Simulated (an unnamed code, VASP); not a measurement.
**Two plane-wave programs on CdTeS4**

```xyz
6
Lattice="0.0000 3.9911 3.9911 3.9911 0.0000 3.9911 3.9911 3.9911 0.0000" Properties=species:S:1:pos:R:3 pbc="T T T"
Cd    1.9956    1.9956    1.9956
Te    0.0000    0.0000    0.0000
S     4.8620    4.8620    4.8620
S     4.8620    3.1203    3.1203
S     3.1203    3.1203    4.8620
S     3.1203    4.8620    3.1203
```

Change from the starting cell: species swapped into the MgCu4Sn type (F-43m, No. 216).

Alike in both runs: task relaxation of cell and atoms; functional PBE; k mesh 8 × 8 × 8; occupations gaussian, width 0.1 eV; no spin polarisation.

```csv
,VASP,unnamed code
version,VASP 6.6.1,unnamed code
potentials or method,"VASP PAW PBE potentials, release 64 (Cd, Te, S)","scalar-relativistic, plane waves, PAW"
plane-wave cutoff (eV),600,420
valence electrons in the cell,42,60
```

|  | VASP | unnamed code | unnamed code less VASP |
| --- | --- | --- | --- |
| gap on the k mesh at the Fermi level, each at its own relaxed structure (eV) | none | none | - |
| relaxed volume (Å³/atom) | 20.08 | 20.00 | -0.081 |
| relaxed length of the cell vector where the two differ most in proportion (Å) | 5.544 | 5.536 | -0.0075 |

A gap of «none» marks a metal or a gap that the smearing closes. VASP's potentials hold 42 valence electrons a cell and the unnamed code's 60, so a difference there can come from the potentials and not from the codes.

Spin-orbit coupling is off throughout.

Time and hardware:

- unnamed code: 111 s of wall time on 1 thread of an Intel Xeon at 2.5 GHz (Skylake/Cascade Lake), started by `dft run input.yaml --threads 1 --pin off --max-ram 2560MiB --backend cpu --events-out ev --progress --plain --runs-dir out`.

Each run was timed once on a host shared with other jobs, which can slow it. The unnamed code's time covers its whole relaxation, of 5 steps. The unnamed code was a development build. These times show the scale of the cost.
